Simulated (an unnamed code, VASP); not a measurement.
**One calculation of Be2Cd2O, two programs**

The input INCAR:

```
SYSTEM = Be2Cd2O
  PREC = Accurate
  ENCUT = 600
  EDIFF = 1E-6
  ISMEAR = 0
  SIGMA = 0.1
  LREAL = .FALSE.
  LASPH = .TRUE.
  NELM = 120
  ALGO = Normal
  ISIF = 2
  LWAVE = .FALSE.
  LCHARG = .TRUE.
  GGA = PE
  LELF = .TRUE.
  LVHAR = .TRUE.
  NBANDS = 25
  GGA_COMPAT = .FALSE.
```

File KPOINTS:

```
regular mesh
0
G
  12 12 12
  0 0 0
```

POSCAR

```
Be2Cd2O
1.0
   -2.3754298050      2.3754298050      4.8130270697
    2.3754298050     -2.3754298050      4.8130270697
    2.3754298050      2.3754298050     -4.8130270697
Be Cd O
2 2 1
Direct
    0.1502891351      0.1502891351      0.0000000000
    0.8497108649      0.8497108649      0.0000000000
    0.7500000000      0.2500000000      0.5000000000
    0.2500000000      0.7500000000      0.5000000000
    0.0000000000      0.0000000000      0.0000000000
```

Input for the unnamed code:

```yaml
crystal:
  lattice:
    - [-2.375429805, 2.375429805, 4.8130270697]
    - [2.375429805, -2.375429805, 4.8130270697]
    - [2.375429805, 2.375429805, -4.8130270697]
  atoms:
    - { symbol: Be, position: [0.1502891351, 0.1502891351, 0.0] }
    - { symbol: Be, position: [0.8497108649, 0.8497108649, 0.0] }
    - { symbol: Cd, position: [0.75, 0.25, 0.5] }
    - { symbol: Cd, position: [0.25, 0.75, 0.5] }
    - { symbol: O, position: [0.0, 0.0, 0.0] }
basis:
  ecutwfc: 420
kpoints:
  mp_grid: { grid: [12, 12, 12] }
  band_path:
    path:
      - [[0.0, 0.0, 0.0], [0.0, 0.0, 0.5], [0.25, 0.25, 0.25], [0.0, 0.5, 0.0], [0.0, 0.0, 0.0], [0.5, 0.5, -0.5], [0.31089586, 0.68910414, -0.31089586]]
      - [[-0.31089586, 0.31089586, 0.31089586], [0.0, 0.0, 0.0]]
      - [[0.0, 0.0, 0.5], [-0.12179173, 0.12179173, 0.5]]
      - [[0.5, 0.5, -0.12179173], [0.5, 0.5, -0.5]]
    npoints: 14
hamiltonian:
  xc: pbe
scf:
  occupations: { method: gaussian, width: 0.1 }
  n_extra_bands: 12
output:
  forces: true
  stress: true
  eigenvalues: true
  populations: true
  dos: { projected: true, de: 0.02, nscf_kmesh: { grid: [15, 15, 15] } }
  bader: true
  write_density: true
  write_potential: true
  elf: true
  volumetric_format: npy
```

Alike in both runs: task single point; functional PBE; k mesh 12 × 12 × 12; occupations gaussian, width 0.1 eV; no spin polarisation.

```csv
,VASP,unnamed code
version,VASP 6.6.1,unnamed code
potentials or method,"VASP PAW PBE potentials, release 64 (Be, Cd, O)","scalar-relativistic, plane waves, PAW"
plane-wave cutoff (eV),600,420
valence electrons in the cell,34,50
```

The unnamed code gave:

* gap on the k mesh at the Fermi level (eV): none
* pressure (GPa): 0.0
* traceless stress, the component that is largest in VASP (GPa): -0.03
* rms of the force components (eV/Å): 0.001

**Question.** Estimate VASP's values.

**Answer.** gap on the k mesh at the Fermi level (eV): none; pressure (GPa): -0.1; traceless stress, the component that is largest in VASP (GPa): -0.13; rms of the force components (eV/Å): 0.011.

Atom by atom the forces differ by 0.011 eV/Å (rms over components). A gap of «none» marks a metal or a gap that the smearing closes. The functional is the same, so the differences come from potentials, cutoffs and numerics. VASP's potentials hold 34 valence electrons a cell and the unnamed code's 50, so a difference there can come from the potentials and not from the codes.

How long it took:

- unnamed code: 111 s of wall time on 1 thread of an AMD EPYC 7R43 (Zen 3), started by `dft run input.yaml --threads 1 --pin off --max-ram 2560MiB --backend cpu --events-out ev --progress --plain --runs-dir out`.

Each time is that of a single run on a host shared with other jobs, which can slow it. A time includes anything else that the run computed. The unnamed code was a development build. These times show the scale of the cost.
